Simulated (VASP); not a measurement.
Input of a VASP 6.6.1 run:

The input INCAR:

```
SYSTEM = NbRu3
ALGO = Normal ; DIPOL = 0.5 0.5 0.500
EDIFF = 1E-6 ; ENCUT = 400
GGA = PS ; GGA_COMPAT = .False.
IDIPOL = 3 ; ISIF = 2
ISMEAR = 1 ; IVDW = 12
LASPH = .True. ; LCHARG = .True.
LDIPOL = .True. ; LELF = .True.
LREAL = .False. ; LVACPOTAV = .True.
LVHAR = .True. ; LWAVE = .False.
NBANDS = 94 ; NELM = 120
NELMDL = -8 ; PREC = Accurate
SIGMA = 0.3
```

The input KPOINTS:

```
k-points
0
Gamma
  3 5 1
  0 0 0
```

POSCAR

```
NbRu3
1.0
    5.4871486220      0.0000000000      0.0000000000
    0.0000000000      3.8800000000      0.0000000000
    0.0000000000      0.0000000000     22.8589357775
Nb Ru
3 9
Direct
    0.0000000000      0.0000000000      0.3499725481
    0.5000000000      0.0000000000      0.4699945096
    0.0000000000      0.0000000000      0.5900164712
    0.7500000000      0.5000000000      0.4099835288
    0.5000000000      0.0000000000      0.3499725481
    0.2500000000      0.5000000000      0.4099835288
    0.2500000000      0.5000000000      0.5300054904
    0.0000000000      0.0000000000      0.4699945096
    0.7500000000      0.5000000000      0.5300054904
    0.7500000000      0.5000000000      0.6500274519
    0.5000000000      0.0000000000      0.5900164712
    0.2500000000      0.5000000000      0.6500274519
```

Potentials or basis: VASP PAW PBE potentials, release 64 (Nb_sv, Ru_pv).

Run with:

```console
$ cat potpaw_PBE.64/Nb_sv/POTCAR potpaw_PBE.64/Ru_pv/POTCAR > POTCAR
$ mpirun -np 1 vasp_std > vasp.out
```

Problem. Estimate the largest force.

Solution. 2.559 eV/Å.

Problem. Estimate the dispersion energy per atom.

Solution. -0.421 eV.

Forces on the atoms (eV/Å):
```
Nb   0.000  0.000  2.559
Nb   0.000  0.000 -0.108
Nb   0.000  0.000  0.518
Ru  -0.026  0.000 -0.856
Ru   0.000  0.000  1.682
Ru   0.026  0.000 -0.856
Ru  -0.123  0.000  0.410
Ru   0.000  0.000 -0.669
Ru   0.123  0.000  0.410
Ru  -0.082  0.000 -2.014
Ru   0.000  0.000  0.939
Ru   0.082  0.000 -2.014
```

Caveat: the k points lie up to 0.38 Å⁻¹ apart, too coarse for converged energies and pressures of a metal; the PAW data sets were made with another functional, which shifts forces and pressure a little.

Run time: the PBEsol+D3(BJ) single point behind this (12 atoms in its input) needed 9.8 min of wall time on one MPI rank of AMD EPYC 7R13 (Zen 3). The host was shared with other jobs, which can slow a run.
